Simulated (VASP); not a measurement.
Set up this calculation in VASP 6.6.1, as the native input.

| Item | Value |
| --- | --- |
| Task | single point |
| Functional | PBE |
| Potentials or basis | VASP PAW PBE potentials, release 64 (Ta_pv, N) |
| Cutoff | 520 eV |
| k mesh | 4 × 4 × 6 |
| Occupations | gaussian, width 0.1 eV |
| Spin | collinear spin |
| Starting moments | [1.0, 1.0, 1.0, 0.0, 0.0, 0.0] μB |
| Dipole correction | no |
| Further INCAR settings | ALGO = Normal; EDIFF = 1e-06; NBANDS = 37 |

The structure of TaN lies in POSCAR:

```
TaN
1.0
    2.6582266300     -4.4479557200      0.0000000000
    2.6582266300      4.4479557200      0.0000000000
    0.0000000000      0.0000000000      2.8685001300
Ta N
3 3
Direct
    0.0000000000      0.0000000000      0.0000000000
    0.7089308000      0.2910692000      0.5000000000
    0.2910692000      0.7089308000      0.5000000000
    0.5000000000      0.5000000000      0.0000000000
    0.0000000000      0.5000000000      0.0000000000
    0.5000000000      0.0000000000      0.0000000000
```

These files were run (other wordings do the same):

INCAR

```
SYSTEM = TaN
PREC     = Accurate       ! precision mode
ENCUT    = 520            ! plane-wave cutoff, eV
EDIFF    = 1E-6           ! SCF threshold, eV
ISMEAR   = 0              ! smearing method
SIGMA    = 0.1            ! smearing width, eV
LREAL    = .FALSE.        ! projectors in reciprocal space
LASPH    = .TRUE.         ! aspherical terms in the spheres
NELM     = 150            ! most SCF steps
ALGO     = Normal         ! electronic algorithm
ISIF     = 2              ! what is computed and relaxed
LWAVE    = .FALSE.        ! write WAVECAR
LCHARG   = .FALSE.        ! write CHGCAR
ISPIN    = 2              ! spin polarisation
MAGMOM   = 1 1 1 0 0 0    ! initial moments
LORBIT   = 11             ! projections on sites
LMAXMIX  = 4              ! l up to which the mixer works
GGA      = PE             ! functional
NBANDS   = 37             ! bands
```

KPOINTS

```
regular mesh
0
G
  4 4 6
  0 0 0
```

Potentials or basis: VASP PAW PBE potentials, release 64 (Ta_pv, N).

The run is started by

```bash
$ cat potpaw_PBE.64/Ta_pv/POTCAR potpaw_PBE.64/N/POTCAR > POTCAR
$ mpirun -np 1 vasp_std > vasp.out
```

Results of the run:

- Pressure: 32.8 GPa
- Largest force: 7.521 eV/Å
- Band gap on the k mesh: zero (filled and empty bands overlap)
- Net moment: 0.00 μB per cell
- Valence electrons inside the program's atomic spheres: Ta 8.70, 9.24 (each value once); N 3.61, 3.92 (each value once)

Caveat: the k points lie up to 0.37 Å⁻¹ apart, too coarse for converged energies and pressures of a metal; spin-orbit coupling is left out, which moves the levels of the heavy elements; forces of over 1 eV/Å act on the atoms, so gaps and moduli don't describe the material at rest.

Run time: 4.4 min on 1 thread of Intel Xeon 8259CL (shared host), peak memory 0.25 GiB.
